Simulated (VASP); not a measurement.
# Sb3Pd (Fm-3m) in VASP: relaxation of cell and atoms with PBE

Aim: the relaxation of cell and atoms of Sb3Pd with PBE.

Program: VASP 6.6.1. These are calculated values, not measurements. Logs are shortened: lines on timing, memory, paths and dates and some standing lists are left out, and cuts for length are marked.

**1. The cell of the first run**

The structure is cubic, space group Fm-3m (No. 225). Conventional cell: a = 7.647 Å, b = 7.647 Å, c = 7.647 Å, α = 90.00°, β = 90.00°, γ = 90.00°. Within 4.4 Å of Sb (site symmetry m-3m) lie 8 Sb at 3.31 Å and 6 Pd at 3.82 Å. Within 4.4 Å of Sb (site symmetry -43m) lie 10 Sb at 3.31 to 3.82 Å and 4 Pd at 3.31 Å. Within 4.4 Å of Pd (site symmetry m-3m) lie 14 Sb at 3.31 to 3.82 Å.

**2. Relaxation of cell and atoms, PBE**

The input, INCAR:

```
SYSTEM = Sb3Pd
PREC = Accurate ; ENCUT = 500
EDIFF = 1E-7 ; ISMEAR = 0
SIGMA = 0.1 ; LREAL = .False.
LASPH = .True. ; NELM = 120
ALGO = Normal ; ISIF = 3
LWAVE = .False. ; LCHARG = .False.
GGA = PE ; IBRION = 2
NSW = 90 ; EDIFFG = -0.04
GGA_COMPAT = .False. ; NELMIN = 4
```

The input, KPOINTS:

```
Automatic mesh
0
Gamma
  4 4 4
  0 0 0
```

The input, POSCAR:

```
Sb3Pd
1.0
    0.0000000000      3.8233831088      3.8233831088
    3.8233831088      0.0000000000      3.8233831088
    3.8233831088      3.8233831088      0.0000000000
Sb Pd
3 1
Direct
    0.5000000000      0.5000000000      0.5000000000
    0.2500000000      0.2500000000      0.2500000000
    0.7500000000      0.7500000000      0.7500000000
    0.0000000000      0.0000000000      0.0000000000
```

Potentials or basis: VASP PAW PBE potentials, release 64 (Sb, Pd).

On the command line:

```console
$ cat potpaw_PBE.64/Sb/POTCAR potpaw_PBE.64/Pd/POTCAR > POTCAR
$ mpirun -np 1 vasp_std > vasp.out
```

OUTCAR:

```text
SYSTEM = Sb3Pd
   PREC = Accurate
   ENCUT = 500
   EDIFF = 1E-7
   ISMEAR = 0
   LREAL = .False.
   LASPH = .True.
   NELM = 120
   ISIF = 3
   GGA = PE
   IBRION = 2
   NSW = 90
   EDIFFG = -0.04
   NELMIN = 4

 ion  position               nearest neighbor table
   1  0.500  0.500  0.500-   2 3.31   2 3.31   2 3.31   2 3.31   3 3.31   3 3.31   3 3.31   3 3.31

   2  0.250  0.250  0.250-   4 3.31   4 3.31   4 3.31   1 3.31   4 3.31   1 3.31   1 3.31   1 3.31

   3  0.750  0.750  0.750-   1 3.31   1 3.31   1 3.31   1 3.31   4 3.31   4 3.31   4 3.31   4 3.31

   4  0.000  0.000  0.000-   3 3.31   3 3.31   3 3.31   2 3.31   3 3.31   2 3.31   2 3.31   2 3.31

  LATTYP: Found a face centered cubic cell.
 ALAT       =     7.6467662176

  Lattice vectors:

 A1 = (   0.0000000000,   3.8233831088,   3.8233831088)
 A2 = (   3.8233831088,   0.0000000000,   3.8233831088)
 A3 = (   3.8233831088,   3.8233831088,   0.0000000000)

Analysis of symmetry for initial positions (statically):
=====================================================================
 Subroutine PRICEL returns:
 Original cell was already a primitive cell.

 Routine SETGRP: Setting up the symmetry group for a
 face centered cubic supercell.

 Subroutine GETGRP returns: Found 48 space group operations
 (whereof 48 operations were pure point group operations)
 out of a pool of 48 trial point group operations.

The static configuration has the point symmetry O_h .

Analysis of symmetry for dynamics (positions and initial velocities):
=====================================================================
 Subroutine PRICEL returns:
 Original cell was already a primitive cell.

 Routine SETGRP: Setting up the symmetry group for a
 face centered cubic supercell.

 Subroutine GETGRP returns: Found 48 space group operations
 (whereof 48 operations were pure point group operations)
 out of a pool of 48 trial point group operations.

The dynamic configuration has the point symmetry O_h .

 Subroutine INISYM returns: Found 48 space group operations
 (whereof 48 operations are pure point group operations),
 and found     1 'primitive' translations

----------------------------------------------------------------------------------------

                                     Primitive cell

  volume of cell :     111.7824

  direct lattice vectors                    reciprocal lattice vectors
     0.000000000  3.823383109  3.823383109    -0.130774235  0.130774235  0.130774235
     3.823383109  0.000000000  3.823383109     0.130774235 -0.130774235  0.130774235
     3.823383109  3.823383109  0.000000000     0.130774235  0.130774235 -0.130774235

  length of vectors
     5.407080247  5.407080247  5.407080247     0.226507619  0.226507619  0.226507619

  position of ions in fractional coordinates (direct lattice)
     0.500000000  0.500000000  0.500000000
     0.250000000  0.250000000  0.250000000
     0.750000000  0.750000000  0.750000000
     0.000000000  0.000000000  0.000000000

  ion indices of the primitive-cell ions
   primitive index   ion index
                 1           1
                 2           2
                 3           3
                 4           4

----------------------------------------------------------------------------------------

 KPOINTS: Automatic mesh

Automatic generation of k-mesh.
 Grid dimensions read from file:
 generate k-points for:    4    4    4

 Generating k-lattice:

  Cartesian coordinates                     Fractional coordinates (reciprocal lattice)
    -0.032693559  0.032693559  0.032693559     0.250000000  0.000000000  0.000000000
     0.032693559 -0.032693559  0.032693559     0.000000000  0.250000000  0.000000000
     0.032693559  0.032693559 -0.032693559     0.000000000  0.000000000  0.250000000

  Length of vectors
     0.056626905  0.056626905  0.056626905

  Shift w.r.t. Gamma in fractional coordinates (k-lattice)
     0.000000000  0.000000000  0.000000000

 Subroutine IBZKPT returns following result:
 ===========================================

 Found      8 irreducible k-points:

 Following reciprocal coordinates:
            Coordinates               Weight
  0.000000  0.000000  0.000000      1.000000
  0.250000  0.000000  0.000000      8.000000
  0.500000  0.000000  0.000000      4.000000
  0.250000  0.250000  0.000000      6.000000
  0.500000  0.250000  0.000000     24.000000
 -0.250000  0.250000  0.000000     12.000000
  0.500000  0.500000  0.000000      3.000000
 -0.250000  0.500000  0.250000      6.000000
   k-points           NKPTS =      8   k-points in BZ     NKDIM =      8   number of bands    NBANDS=     16
   number of dos      NEDOS =    301   number of ions     NIONS =      4
   total plane-waves  NPLWV =  64000
   dimension x,y,z NGX =    40 NGY =   40 NGZ =   40
   dimension x,y,z NGXF=    80 NGYF=   80 NGZF=   80
   ions per type =               3   1
   NGX,Y,Z   is equivalent  to a cutoff of  12.30, 12.30, 12.30 a.u.
   NGXF,Y,Z  is equivalent  to a cutoff of  24.60, 24.60, 24.60 a.u.
 SYSTEM =  Sb3Pd
   PREC   = accura    normal or accurate (medium, high low for compatibility)
   ISTART =      0    job   : 0-new  1-cont  2-samecut
   ICHARG =      2    charge: 1-file 2-atom 10-const
   ISPIN  =      1    spin polarized calculation?
   LNONCOLLINEAR =      F non collinear calculations
   LSORBIT =      F    spin-orbit coupling
   LASPH  =      T    aspherical Exc in radial PAW
   ENCUT  =  500.0 eV  36.75 Ry    6.06 a.u.   9.86  9.86  9.86*2*pi/ulx,y,z
   NELM   =    120;   NELMIN=  4; NELMDL= -5     # of ELM steps
   EDIFF  = 0.1E-06   stopping-criterion for ELM
   LREAL  =      F    real-space projection
   EDIFFG = -.4E-01   stopping-criterion for IOM
   NSW    =     90    number of steps for IOM
   IBRION =      2    ionic relax: 0-MD 1-quasi-New 2-CG
   NFREE  =      1    steps in history (QN), initial steepest desc. (CG)
   ISIF   =      3    stress and relaxation
   ISYM   =      2    0-nonsym 1-usesym 2-fastsym
   POTIM  = 0.5000    time-step for ionic-motion
   TEBEG  =    0.0;   TEEND  =   0.0 temperature during run
   PSTRESS=    0.0 pullay stress
   NELECT =      25.0000    total number of electrons
   NUPDOWN=      -1.0000    fix difference up-down
   EMIN   =  10.00;   EMAX   =-10.00  energy-range for DOS
   EFERMI =   0.00;   METHOD = LEGACY
   ISMEAR =     0;   SIGMA  =   0.10  broadening in eV -4-tet -1-fermi 0-gaus
   EFERMI_NEDOS =   21; number of points for ismear=-14 and -15
   IALGO  =     38    algorithm
   IMIX   =      4    mixing-type and parameters
     AMIX     =   0.40;   BMIX     =  1.00
     AMIX_MAG =   1.60;   BMIX_MAG =  1.00
  volume/ion in A,a.u.               =      27.95       188.59
  Fermi-wavevector in a.u.,A,eV,Ry     =   0.993719  1.877857 13.435452  0.987478
  Thomas-Fermi vector in A             =   2.125621
   LORBIT       =      0    0 simple, 1 ext, 2 COOP (PROOUT), +10 PAW based schemes
   GGA     = PE    functional components
   LHFCALC =     F    Hartree Fock is set to
   AEXX    =    0.0000 exact exchange contribution
   IVDW    =     0    specifies the selected vdW correction
   LEPSILON=     F    determine dielectric tensor
   LRPA    =     F    only Hartree local field effects (RPA)
 conjugate gradient relaxation of ions
 non-spin polarized calculation
 Gauss-broadening in eV      SIGMA  =   0.10
  energy-cutoff  :      500.00
  volume of cell :      111.78
 maximum number of plane-waves:      2874
   NGX = 19   NGY = 19   NGZ = 19

--------------------------------------- Ionic step        1  -------------------------------------------

 number of electron      25.0000003 magnetization

 Free energy of the ion-electron system (eV)
  ---------------------------------------------------
  ext. energy  EPLUGINS =         0.00000000
  ---------------------------------------------------
  free energy    TOTEN  =       -16.50978239 eV

  energy without entropy =      -16.49653191  energy(sigma->0) =      -16.50315715

 E-fermi :   6.8067     XC(G=0):  -9.9733

 val. band max:        6.7119211810   @ k =  -0.2500   0.2500   0.0000
 cond. band min:       6.8969391991   @ k =  -0.2500   0.2500   0.0000
 fundamental gap:      0.1850180180
 Fermi energy:         6.8067407713

 k-point     1 :       0.0000    0.0000    0.0000
  band No.  band energies     occupation
      1      -4.8930      2.00000
      2      -0.9177      2.00000
      3       0.2659      2.00000
      4       3.4825      2.00000
      5       3.4825      2.00000
      6       3.4825      2.00000
[... 8 lines left out ...]
     15       7.6091      0.00000
     16       7.6091      0.00000

 k-point     2 :       0.2500    0.0000    0.0000
  band No.  band energies     occupation
      1      -4.4780      2.00000
      2      -1.5385      2.00000
      3      -0.4196      2.00000
      4       3.3060      2.00000
      5       3.3060      2.00000
      6       3.8255      2.00000
[... 8 lines left out ...]
     15       8.2208      0.00000
     16       8.2208      0.00000
[... 163 lines left out ...]
 VOLUME and BASIS-vectors are now :
 -----------------------------------------------------------------------------
  energy-cutoff  :      500.00
  volume of cell :       90.98
      direct lattice vectors                 reciprocal lattice vectors
    -0.000000000  3.569706007  3.569706007    -0.140067557  0.140067557  0.140067557
     3.569706007 -0.000000000  3.569706007     0.140067557 -0.140067557  0.140067557
     3.569706007  3.569706007  0.000000000     0.140067557  0.140067557 -0.140067557

 POSITION                                       TOTAL-FORCE (eV/Angst)
 -----------------------------------------------------------------------------------
      3.56971      3.56971      3.56971        -0.000000      0.000000      0.000000
      1.78485      1.78485      1.78485         0.000000     -0.000000      0.000000
      5.35456      5.35456      5.35456         0.000000     -0.000000     -0.000000
      3.56971      7.13941      3.56971        -0.000000      0.000000      0.000000
 -----------------------------------------------------------------------------------
    total drift:                               -0.000000     -0.000000      0.000000

  FREE ENERGIE OF THE ION-ELECTRON SYSTEM (eV)
  ---------------------------------------------------
  free  energy   TOTEN  =       -16.9211644503 eV

  energy  without entropy=      -16.8802413215  energy(sigma->0) =      -16.90070289

--------------------------------------- Ionic step        3  -------------------------------------------

 number of electron      25.0000000 magnetization

 Free energy of the ion-electron system (eV)
  ---------------------------------------------------
  ext. energy  EPLUGINS =         0.00000000
  ---------------------------------------------------
  free energy    TOTEN  =       -16.97432615 eV

  energy without entropy =      -16.93998582  energy(sigma->0) =      -16.95715599

 E-fermi :   8.8348     XC(G=0): -10.6966

 val. band max:        8.8302108000   @ k =  -0.2500   0.2500   0.0000
 cond. band min:       8.8788984968   @ k =  -0.2500   0.2500   0.0000
 fundamental gap:      0.0486876968
 Fermi energy:         8.8347773433

 k-point     1 :       0.0000    0.0000    0.0000
  band No.  band energies     occupation
      1      -3.9970      2.00000
      2       1.2537      2.00000
      3       2.7688      2.00000
      4       4.6926      2.00000
      5       4.6926      2.00000
      6       4.6926      2.00000
[... 8 lines left out ...]
     15       9.5042      0.00000
     16       9.5042      0.00000

 k-point     2 :       0.2500    0.0000    0.0000
  band No.  band energies     occupation
      1      -3.4992      2.00000
      2       0.2197      2.00000
      3       1.7554      2.00000
      4       4.5222      2.00000
      5       4.5222      2.00000
      6       5.5450      2.00000
[... 8 lines left out ...]
     15      10.2554      0.00000
     16      10.2554      0.00000
[... 125 lines left out ...]
 VOLUME and BASIS-vectors are now :
 -----------------------------------------------------------------------------
  energy-cutoff  :      500.00
  volume of cell :       95.50
      direct lattice vectors                 reciprocal lattice vectors
    -0.000000000  3.627875344  3.627875344    -0.137821715  0.137821715  0.137821715
     3.627875344 -0.000000000  3.627875344     0.137821715 -0.137821715  0.137821715
     3.627875344  3.627875344  0.000000000     0.137821715  0.137821715 -0.137821715

 POSITION                                       TOTAL-FORCE (eV/Angst)
 -----------------------------------------------------------------------------------
      3.62788      3.62788      3.62788         0.000000      0.000000      0.000000
      1.81394      1.81394      1.81394         0.000000      0.000000     -0.000000
      5.44181      5.44181      5.44181        -0.000000     -0.000000      0.000000
      0.00000     -0.00000      0.00000         0.000000      0.000000      0.000000
 -----------------------------------------------------------------------------------
    total drift:                               -0.000000      0.000000      0.000000

  FREE ENERGIE OF THE ION-ELECTRON SYSTEM (eV)
  ---------------------------------------------------
  free  energy   TOTEN  =       -16.9743261518 eV

  energy  without entropy=      -16.9399858232  energy(sigma->0) =      -16.95715599

 reached required accuracy - stopping structural energy minimisation
```

Run time: 59 s. Hardware: 1 thread of Intel Xeon (Emerald Rapids), shared host; peak memory 0.24 GiB.

Results:

```
Free energy                           : -16.9743 eV
Relaxed volume                        : 23.87 Å³/atom
Relaxed cell                          : a = 5.131 Å, b = 5.131 Å, c = 5.131 Å, α = 60.00°, β = 60.00°, γ = 60.00°
Space group after relaxing (to 0.1 Å) : Fm-3m (No. 225)
Energy gained by relaxing             : 116.1 meV/atom
Ionic steps                           : 3
Pressure after relaxing               : 0.0 GPa
Band gap on the k mesh                : zero (an odd number of electrons rules out a gap without spin polarisation)
```

The path:
| step | energy change (eV) | largest force (eV/Å) | pressure (GPa) | volume (Å³) |
| --- | --- | --- | --- | --- |
| 1 | 0.0000 | 0.0000 | -7.88 | 111.78 |
| 2 | -0.4114 | 0.0000 | 3.93 | 90.98 |
| 3 | -0.4645 | 0.0000 | 0.03 | 95.50 |

Final structure:
```
Sb Pd
1.0
     0.00000    3.62788    3.62788
     3.62788    0.00000    3.62788
     3.62788    3.62788    0.00000
Sb Pd
3 1
Cartesian
  3.6279 3.6279 3.6279
  1.8139 1.8139 1.8139
  5.4418 5.4418 5.4418
  0.0000 0.0000 0.0000
```

Caveat: spin-orbit coupling is left out, which moves the levels of the heavy elements; an odd number of electrons without spin polarisation forces a metal; a magnetic or distorted state may lie lower.

The gap in the log of VASP goes by the Fermi energy; the results here count the filled bands.